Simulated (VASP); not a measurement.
Here is a VASP 6.6.1 calculation.

The input POSCAR:

```
MnS
1.0
    0.0000000000      2.8116706410      2.8116706410
    2.8116706410      0.0000000000      2.8116706410
    2.8116706410      2.8116706410      0.0000000000
Mn S
1 1
Direct
    0.0000000000      0.0000000000      0.0000000000
    0.7500000000      0.7500000000      0.7500000000
```

INCAR.step1

```
PREC = Accurate ; ENCUT = 520
ISMEAR = -1 ; SIGMA = 0.05
LREAL = F ; LASPH = T
NELM = 150 ; ISPIN = 2
MAGMOM = 4 0 ; LMAXMIX = 4
NBANDS = 20 ; GGA = PE
ALGO = Normal ; EDIFF = 1E-4
LWAVE = T ; LCHARG = F
```

INCAR.step2

```
PREC = Accurate ; ENCUT = 520
EDIFF = 1E-6 ; ISMEAR = -1
SIGMA = 0.05 ; LREAL = F
LASPH = T ; NELM = 150
ALGO = Normal ; ISIF = 2
LWAVE = F ; LCHARG = F
ISPIN = 2 ; MAGMOM = 4 0
LORBIT = 11 ; LMAXMIX = 4
METAGGA = R2SCAN ; LMIXTAU = T
IVDW = 12 ; VDW_S6 = 1.0
VDW_S8 = 0.78981345 ; VDW_A1 = 0.49484001
VDW_A2 = 5.73083694 ; NBANDS = 20
ISTART = 1
```

Contents of KPOINTS:

```
Automatic mesh
0
Gamma
  9 9 9
```

Potentials or basis: VASP PAW PBE potentials, release 64 (Mn_pv, S).

Run with:

```bash
$ cat potpaw_PBE.64/Mn_pv/POTCAR potpaw_PBE.64/S/POTCAR > POTCAR
$ cp INCAR.step1 INCAR
$ mpirun -np 1 vasp_std > vasp.out
$ cp INCAR.step2 INCAR
$ mpirun -np 1 vasp_std > vasp.out
```

(1) Predict the site moments.

(2) What does it give for the pressure?

(3) Predict the net moment.

Results:

(1) Mn +4.47; S +0.07 μB.

(2) -0.2 GPa.

(3) 5.00 μB per cell.

Caveat: three body term missing; the PAW data sets were made with another functional, which shifts forces and pressure a little; a cell with one magnetic atom can't hold antiferromagnetic order, which such compounds often take.

Cost: the r2SCAN+D3(BJ) single point behind this (2 atoms in its input) took 1.8 min on one MPI rank of Intel Xeon 6975P-C (Granite Rapids). The host was shared with other jobs.
